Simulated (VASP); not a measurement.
# Sn2O (Pn-3m) in VASP: single point with PBEsol

Aim: the single point of Sn2O with PBEsol.

All numbers are computed with VASP 6.6.1; they aren't measurements. Logs are shortened: lines on timing, memory, paths and dates and some standing lists are left out, and cuts for length are marked.

### 1 The cell of the first run

It takes space group Pn-3m (No. 224, cubic). Conventional cell: a = 5.212 Å, b = 5.212 Å, c = 5.212 Å, α = 90.00°, β = 90.00°, γ = 90.00°. Sn (site symmetry -3m) has 2 O at 2.26 Å within 3.0 Å. Within 3.0 Å of O (site symmetry -43m) lie 4 Sn at 2.26 Å.

### 2 Single point, PBEsol

File INCAR:

```
SYSTEM = Sn2O
PREC = Accurate
ENCUT = 600
EDIFF = 1E-6
ISMEAR = 0
SIGMA = 0.1
LREAL = .FALSE.
LASPH = .TRUE.
NELM = 120
ALGO = Normal
ISIF = 2
LWAVE = .FALSE.
LCHARG = .FALSE.
GGA = PS
NBANDS = 43
GGA_COMPAT = .FALSE.
```

File KPOINTS:

```
regular mesh
0
G
  4 4 4
  0 0 0
```

File POSCAR:

```
Sn2O
1.0
    5.2116871508      0.0000000000      0.0000000000
    0.0000000000      5.2116871508      0.0000000000
    0.0000000000      0.0000000000      5.2116871508
Sn O
4 2
Direct
    0.2500000000      0.2500000000      0.2500000000
    0.7500000000      0.7500000000      0.2500000000
    0.2500000000      0.7500000000      0.7500000000
    0.7500000000      0.2500000000      0.7500000000
    0.0000000000      0.0000000000      0.0000000000
    0.5000000000      0.5000000000      0.5000000000
```

Potentials or basis: VASP PAW PBE potentials, release 64 (Sn_d, O).

Started as:

```
$ cat potpaw_PBE.64/Sn_d/POTCAR potpaw_PBE.64/O/POTCAR > POTCAR
$ mpirun -np 1 vasp_std > vasp.out
```

OUTCAR:

```text
SYSTEM = Sn2O
   PREC = Accurate
   ENCUT = 600
   EDIFF = 1E-6
   ISMEAR = 0
   LREAL = .FALSE.
   LASPH = .TRUE.
   NELM = 120
   ISIF = 2
   GGA = PS

 ion  position               nearest neighbor table
   1  0.250  0.250  0.250-   5 2.26   6 2.26   4 3.69   2 3.69   3 3.69   3 3.69   4 3.69   2 3.69
                             3 3.69   3 3.69   2 3.69   4 3.69   4 3.69   2 3.69
   2  0.750  0.750  0.250-   5 2.26   6 2.26   4 3.69   1 3.69   3 3.69   3 3.69   4 3.69   1 3.69
                             4 3.69   4 3.69   1 3.69   3 3.69   3 3.69   1 3.69
   3  0.250  0.750  0.750-   5 2.26   6 2.26   4 3.69   1 3.69   2 3.69   1 3.69   2 3.69   1 3.69
                             4 3.69   1 3.69   2 3.69   4 3.69   2 3.69   4 3.69
   4  0.750  0.250  0.750-   5 2.26   6 2.26   3 3.69   1 3.69   2 3.69   1 3.69   2 3.69   2 3.69
                             3 3.69   2 3.69   1 3.69   3 3.69   1 3.69   3 3.69
   5  0.000  0.000  0.000-   1 2.26   2 2.26   3 2.26   4 2.26
   6  0.500  0.500  0.500-   1 2.26   2 2.26   3 2.26   4 2.26

  LATTYP: Found a simple cubic cell.
 ALAT       =     5.2116871508

  Lattice vectors:

 A1 = (   5.2116871508,   0.0000000000,   0.0000000000)
 A2 = (   0.0000000000,   5.2116871508,   0.0000000000)
 A3 = (   0.0000000000,   0.0000000000,   5.2116871508)

Analysis of symmetry for initial positions (statically):
=====================================================================
 Subroutine PRICEL returns:
 Original cell was already a primitive cell.

 Routine SETGRP: Setting up the symmetry group for a
 simple cubic supercell.

 Subroutine GETGRP returns: Found 48 space group operations
 (whereof 24 operations were pure point group operations)
 out of a pool of 48 trial point group operations.

The static configuration has the point symmetry T_d .
 The point group associated with its full space group is O_h .

Analysis of symmetry for dynamics (positions and initial velocities):
=====================================================================
 Subroutine PRICEL returns:
 Original cell was already a primitive cell.

 Routine SETGRP: Setting up the symmetry group for a
 simple cubic supercell.

 Subroutine GETGRP returns: Found 48 space group operations
 (whereof 24 operations were pure point group operations)
 out of a pool of 48 trial point group operations.

The dynamic configuration has the point symmetry T_d .
 The point group associated with its full space group is O_h .

 Subroutine INISYM returns: Found 48 space group operations
 (whereof 24 operations are pure point group operations),
 and found     1 'primitive' translations

----------------------------------------------------------------------------------------

                                     Primitive cell

  volume of cell :     141.5582

  direct lattice vectors                    reciprocal lattice vectors
     5.211687151  0.000000000  0.000000000     0.191876444  0.000000000  0.000000000
     0.000000000  5.211687151  0.000000000     0.000000000  0.191876444  0.000000000
     0.000000000  0.000000000  5.211687151     0.000000000  0.000000000  0.191876444

  length of vectors
     5.211687151  5.211687151  5.211687151     0.191876444  0.191876444  0.191876444

  position of ions in fractional coordinates (direct lattice)
     0.250000000  0.250000000  0.250000000
     0.750000000  0.750000000  0.250000000
     0.250000000  0.750000000  0.750000000
     0.750000000  0.250000000  0.750000000
     0.000000000  0.000000000  0.000000000
     0.500000000  0.500000000  0.500000000

  ion indices of the primitive-cell ions
   primitive index   ion index
                 1           1
                 2           2
                 3           3
                 4           4
                 5           5
                 6           6

----------------------------------------------------------------------------------------

 KPOINTS: regular mesh

Automatic generation of k-mesh.
 Grid dimensions read from file:
 generate k-points for:    4    4    4

 Generating k-lattice:

  Cartesian coordinates                     Fractional coordinates (reciprocal lattice)
     0.047969111  0.000000000  0.000000000     0.250000000  0.000000000  0.000000000
     0.000000000  0.047969111  0.000000000     0.000000000  0.250000000  0.000000000
     0.000000000  0.000000000  0.047969111     0.000000000  0.000000000  0.250000000

  Length of vectors
     0.047969111  0.047969111  0.047969111

  Shift w.r.t. Gamma in fractional coordinates (k-lattice)
     0.000000000  0.000000000  0.000000000

 Subroutine IBZKPT returns following result:
 ===========================================

 Found     10 irreducible k-points:

 Following reciprocal coordinates:
            Coordinates               Weight
  0.000000  0.000000  0.000000      1.000000
  0.250000  0.000000  0.000000      6.000000
  0.500000  0.000000  0.000000      3.000000
  0.250000  0.250000  0.000000     12.000000
  0.500000  0.250000  0.000000     12.000000
  0.500000  0.500000  0.000000      3.000000
  0.250000  0.250000  0.250000      8.000000
  0.500000  0.250000  0.250000     12.000000
  0.500000  0.500000  0.250000      6.000000
  0.500000  0.500000  0.500000      1.000000
   k-points           NKPTS =     10   k-points in BZ     NKDIM =     10   number of bands    NBANDS=     43
   number of dos      NEDOS =    301   number of ions     NIONS =      6
   total plane-waves  NPLWV =  74088
   dimension x,y,z NGX =    42 NGY =   42 NGZ =   42
   dimension x,y,z NGXF=    84 NGYF=   84 NGZF=   84
   ions per type =               4   2
   NGX,Y,Z   is equivalent  to a cutoff of  13.40, 13.40, 13.40 a.u.
   NGXF,Y,Z  is equivalent  to a cutoff of  26.79, 26.79, 26.79 a.u.
 SYSTEM =  Sn2O
   PREC   = accura    normal or accurate (medium, high low for compatibility)
   ISTART =      0    job   : 0-new  1-cont  2-samecut
   ICHARG =      2    charge: 1-file 2-atom 10-const
   ISPIN  =      1    spin polarized calculation?
   LNONCOLLINEAR =      F non collinear calculations
   LSORBIT =      F    spin-orbit coupling
   LASPH  =      T    aspherical Exc in radial PAW
   ENCUT  =  600.0 eV  44.10 Ry    6.64 a.u.  10.41 10.41 10.41*2*pi/ulx,y,z
   NELM   =    120;   NELMIN=  2; NELMDL= -5     # of ELM steps
   EDIFF  = 0.1E-05   stopping-criterion for ELM
   LREAL  =      F    real-space projection
   EDIFFG = 0.1E-04   stopping-criterion for IOM
   NSW    =      0    number of steps for IOM
   IBRION =     -1    ionic relax: 0-MD 1-quasi-New 2-CG
   NFREE  =      0    steps in history (QN), initial steepest desc. (CG)
   ISIF   =      2    stress and relaxation
   ISYM   =      2    0-nonsym 1-usesym 2-fastsym
   POTIM  = 0.5000    time-step for ionic-motion
   TEBEG  =    0.0;   TEEND  =   0.0 temperature during run
   PSTRESS=    0.0 pullay stress
   NELECT =      68.0000    total number of electrons
   NUPDOWN=      -1.0000    fix difference up-down
   EMIN   =  10.00;   EMAX   =-10.00  energy-range for DOS
   EFERMI =   0.00;   METHOD = LEGACY
   ISMEAR =     0;   SIGMA  =   0.10  broadening in eV -4-tet -1-fermi 0-gaus
   EFERMI_NEDOS =   21; number of points for ismear=-14 and -15
   IALGO  =     38    algorithm
   IMIX   =      4    mixing-type and parameters
     AMIX     =   0.40;   BMIX     =  1.00
     AMIX_MAG =   1.60;   BMIX_MAG =  1.00
  volume/ion in A,a.u.               =      23.59       159.21
  Fermi-wavevector in a.u.,A,eV,Ry     =   1.282132  2.422878 22.366113  1.643863
  Thomas-Fermi vector in A             =   2.414462
   LORBIT       =      0    0 simple, 1 ext, 2 COOP (PROOUT), +10 PAW based schemes
   GGA     = PS    functional components
   LHFCALC =     F    Hartree Fock is set to
   AEXX    =    0.0000 exact exchange contribution
   IVDW    =     0    specifies the selected vdW correction
   LEPSILON=     F    determine dielectric tensor
   LRPA    =     F    only Hartree local field effects (RPA)
 non-spin polarized calculation
 Gauss-broadening in eV      SIGMA  =   0.10
  energy-cutoff  :      600.00
  volume of cell :      141.56
 maximum number of plane-waves:      4748
 NGX is ok and might be reduce to    42
   NGX = 21   NGY = 21   NGZ = 21

 number of electron      67.9999971 magnetization

 Free energy of the ion-electron system (eV)
  ---------------------------------------------------
  ext. energy  EPLUGINS =         0.00000000
  ---------------------------------------------------
  free energy    TOTEN  =       -30.36180683 eV

  energy without entropy =      -30.35671039  energy(sigma->0) =      -30.35925861

 E-fermi :   5.3265     XC(G=0):  -9.9067

 val. band max:        5.2365553674   @ k =   0.0000   0.0000   0.0000
 cond. band min:       5.5076265675   @ k =   0.5000   0.5000   0.2500
 fundamental gap:      0.2710712001
 Fermi energy:         5.3264678243

 k-point     1 :       0.0000    0.0000    0.0000
  band No.  band energies     occupation
      1     -15.8623      2.00000
      2     -15.4448      2.00000
      3     -15.4448      2.00000
      4     -15.4171      2.00000
      5     -15.4171      2.00000
      6     -15.4171      2.00000
[... 35 lines left out ...]
     42      11.0232      0.00000
     43      11.0232      0.00000

 k-point     2 :       0.2500    0.0000    0.0000
  band No.  band energies     occupation
      1     -15.7972      2.00000
      2     -15.4512      2.00000
      3     -15.4372      2.00000
      4     -15.4299      2.00000
      5     -15.4085      2.00000
      6     -15.4085      2.00000
[... 35 lines left out ...]
     42      11.0876      0.00000
     43      11.7837      0.00000

 k-point     3 :       0.5000    0.0000    0.0000
  band No.  band energies     occupation
      1     -15.6279      2.00000
      2     -15.6279      2.00000
      3     -15.4199      2.00000
      4     -15.4199      2.00000
      5     -15.3962      2.00000
      6     -15.3962      2.00000
[... 275 lines left out ...]
      6     -15.4025      2.00000
[... 35 lines left out ...]
     42      12.3166      0.00000
     43      13.0059      0.00000

 k-point    10 :       0.5000    0.5000    0.5000
  band No.  band energies     occupation
      1     -15.8454      2.00000
      2     -15.4154      2.00000
      3     -15.4154      2.00000
      4     -15.4154      2.00000
      5     -15.4053      2.00000
      6     -15.4053      2.00000
[... 35 lines left out ...]
     42      13.3028      0.00000
     43      13.3028      0.00000

------------------------ aborting loop because EDIFF is reached ----------------------------------------

  FORCE on cell =-STRESS in cart. coord.  units (eV):
  Direction    XX          YY          ZZ          XY          YZ          ZX
  --------------------------------------------------------------------------------------
  -------------------------------------------------------------------------------------
  Total       -2.6950142     -2.6950142     -2.6950142      0.0000000     -0.0000000      0.0000000
  in kB      -30.5025835    -30.5025835    -30.5025835      0.0000000     -0.0000000      0.0000000
  external PRESSURE =     -30.5025835 kB  Pullay stress =       0.0000000 kB

 VOLUME and BASIS-vectors are now :
 -----------------------------------------------------------------------------
  energy-cutoff  :      600.00
  volume of cell :      141.56
      direct lattice vectors                 reciprocal lattice vectors
     5.211687151  0.000000000  0.000000000     0.191876444  0.000000000  0.000000000
     0.000000000  5.211687151  0.000000000     0.000000000  0.191876444  0.000000000
     0.000000000  0.000000000  5.211687151     0.000000000  0.000000000  0.191876444

 POSITION                                       TOTAL-FORCE (eV/Angst)
 -----------------------------------------------------------------------------------
      1.30292      1.30292      1.30292         0.000000     -0.000000      0.000000
      3.90877      3.90877      1.30292        -0.000000      0.000000     -0.000000
      1.30292      3.90877      3.90877         0.000000      0.000000     -0.000000
      3.90877      1.30292      3.90877        -0.000000     -0.000000      0.000000
      0.00000      0.00000      0.00000         0.000000      0.000000      0.000000
      2.60584      2.60584      2.60584         0.000000      0.000000      0.000000
 -----------------------------------------------------------------------------------
    total drift:                                0.000000      0.000000     -0.000000

  FREE ENERGIE OF THE ION-ELECTRON SYSTEM (eV)
  ---------------------------------------------------
  free  energy   TOTEN  =       -30.3618068336 eV

  energy  without entropy=      -30.3567103910  energy(sigma->0) =      -30.35925861
```

Wall time 1.8 min (1 thread of Intel Xeon 8481C, shared host); peak memory 0.28 GiB.

What came out:

```
Free energy            : -30.3618 eV
Pressure               : -3.1 GPa
Band gap on the k mesh : zero (bands 34 and 35 overlap by 0.81 eV)
```

Levels at points of the mesh, in eV from the Fermi level:
| k point | band 32 | band 33 | band 34 | band 35 | band 36 | band 37 |
| --- | --- | --- | --- | --- | --- | --- |
| (0.00, 0.00, 0.00) | -0.09 | -0.09 | -0.09 | 2.27 | 2.27 | 2.27 |
| (0.50, 0.00, 0.00) | -0.67 | -0.60 | -0.60 | 1.51 | 1.51 | 1.93 |
| (0.50, 0.50, 0.00) | -0.86 | -0.17 | -0.17 | 1.93 | 1.93 | 1.97 |
| (0.50, 0.50, 0.50) | -0.90 | -0.90 | -0.90 | -0.90 | 1.52 | 4.78 |

Caveat: the cell stands under tension; the PAW data sets were made with another functional, which shifts forces and pressure a little; spin-orbit coupling is left out, which moves the levels of the heavy elements.

The gap in the log of VASP goes by the Fermi energy; the results here count the filled bands.